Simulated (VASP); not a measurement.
A run of VASP 6.6.1 is set up as follows.

INCAR

```
SYSTEM = PbS
ALGO     = Normal         ! electronic algorithm
EDIFF    = 1E-6           ! SCF threshold, eV
ENCUT    = 400            ! plane-wave cutoff, eV
GGA      = PS             ! functional
GGA_COMPAT= .False.      
ISIF     = 2              ! what is computed and relaxed
ISMEAR   = -1             ! smearing method
LASPH    = .True.         ! aspherical terms in the spheres
LCHARG   = .False.        ! write CHGCAR
LREAL    = .False.        ! projectors in reciprocal space
LWAVE    = .False.        ! write WAVECAR
NBANDS   = 28             ! bands
NELM     = 120            ! most SCF steps
PREC     = Accurate       ! precision mode
SIGMA    = 0.05           ! smearing width, eV
```

File KPOINTS:

```
k-points
0
Gamma
  6 6 4
  0 0 0
```

File POSCAR:

```
PbS
1.0
    2.9500000000      2.9500000000      0.0000000000
   -2.9500000000      2.9500000000      0.0000000000
    0.0000000000      0.0000000000      5.9000000000
S Pb
2 2
Direct
    0.5000000000      0.5000000000      0.0000000000
    0.0000000000      0.0000000000      0.5000000000
    0.0000000000      0.0000000000      0.0000000000
    0.5000000000      0.5000000000      0.5000000000
```

Potentials or basis: VASP PAW PBE potentials, release 64 (S, Pb_d).

Command:

```console
$ cat potpaw_PBE.64/S/POTCAR potpaw_PBE.64/Pb_d/POTCAR > POTCAR
$ mpirun -np 1 vasp_std > vasp.out
```

Q: Estimate the band gap on the k mesh.

A: 0.19 eV.

Q: Estimate the pressure.

A: 0.1 GPa.

Caveat: the PAW data sets were made with another functional, which shifts forces and pressure a little; spin-orbit coupling is left out, which moves the levels of the heavy elements. A k mesh can miss the band edges.

Time and hardware: the PBEsol single point behind this (4 atoms in its input) took 47 s of wall time on one MPI rank of Intel Xeon (Emerald Rapids). The host was shared with other jobs, which can slow a run.
